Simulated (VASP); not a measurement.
A run of VASP 6.6.1 is set up as follows.

Contents of INCAR:

```
SYSTEM = CoSn
PREC = Accurate
ENCUT = 520
EDIFF = 1E-6
ISMEAR = 0
SIGMA = 0.15
LREAL = .False.
LASPH = .True.
NELM = 80
ALGO = Fast
ISIF = 2
LWAVE = .False.
LCHARG = .False.
GGA = PS
NBANDS = 44
```

The input KPOINTS:

```
Automatic mesh
0
Gamma
  6 6 8
  0 0 0
```

File POSCAR:

```
CoSn
1.0
    5.2167719716      0.0006616226      0.0000528875
   -2.6078173995      4.5195587723     -0.0003662305
    0.0000667313     -0.0001555280      4.1712111837
Co Sn
3 3
Direct
    0.0000000239      0.4999187371      0.0000211350
    0.5000759672      0.5000773868     -0.0000099723
    0.4999217702      0.0000012719      0.0000011525
    0.6666777158      0.3332914041      0.5000071751
    0.3333297572      0.6667128347      0.5000088089
   -0.0000052345     -0.0000016346     -0.0000282992
```

Potentials or basis: VASP PAW PBE potentials, release 64 (Co, Sn_d).

Command:

```bash
$ cat potpaw_PBE.64/Co/POTCAR potpaw_PBE.64/Sn_d/POTCAR > POTCAR
$ mpirun -np 1 vasp_std > vasp.out
```

Q: Estimate the pressure.

A: 0.0 GPa.

Q: What does it give for the band gap on the k mesh?

A: Zero (an odd number of electrons rules out a gap without spin polarisation).

Stress tensor (GPa, compression positive):
```
 0.02 -0.02  0.00
-0.02 -0.05  0.01
 0.00  0.01 -0.11
```

Caveat: the PAW data sets were made with another functional, which shifts forces and pressure a little; spin-orbit coupling is left out, which moves the levels of the heavy elements; the run has no spin polarisation. Spin polarisation is off, so any magnetic state and its effect on volume and gap are missing.

The PBEsol single point behind this (6 atoms in its input) needed 21 min of wall time on one MPI rank of Intel Xeon 8481C. The host was shared with other jobs, which can slow a run.
